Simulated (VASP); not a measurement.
A run of VASP 6.6.1:

INCAR

```
SYSTEM = RaTe
PREC = Accurate
ENCUT = 500
EDIFF = 1E-6
ISMEAR = 0
SIGMA = 0.05
LREAL = .FALSE.
LASPH = .TRUE.
NELM = 120
ALGO = Normal
ISIF = 2
LWAVE = .FALSE.
LCHARG = .FALSE.
GGA = PS
NBANDS = 15
GGA_COMPAT = .FALSE.
```

The input KPOINTS:

```
Automatic mesh
0
G
  4 4 4
  0 0 0
```

POSCAR

```
RaTe
1.0
    5.1935264103      0.0000000000      0.0000000000
   -2.5967632052      4.4977258066      0.0000000000
    0.0000000000      0.0000000000      4.6220477052
Ra Te
1 1
Direct
    0.0000000000      0.0000000000      0.0000000000
    0.6666666667      0.3333333333      0.5000000000
```

Potentials or basis: VASP PAW PBE potentials, release 64 (Ra_sv, Te).

Launch:

```console
$ cat potpaw_PBE.64/Ra_sv/POTCAR potpaw_PBE.64/Te/POTCAR > POTCAR
$ mpirun -np 1 vasp_std > vasp.out
```

Hardware: 1 thread of Intel Xeon 8259CL, with other jobs on the host.

Estimate the wall time of this run.

Wall time 35 s on 1 thread of Intel Xeon 8259CL, on a shared host, peak memory 0.24 GiB. Counts: scf iterations 14, k points 12.
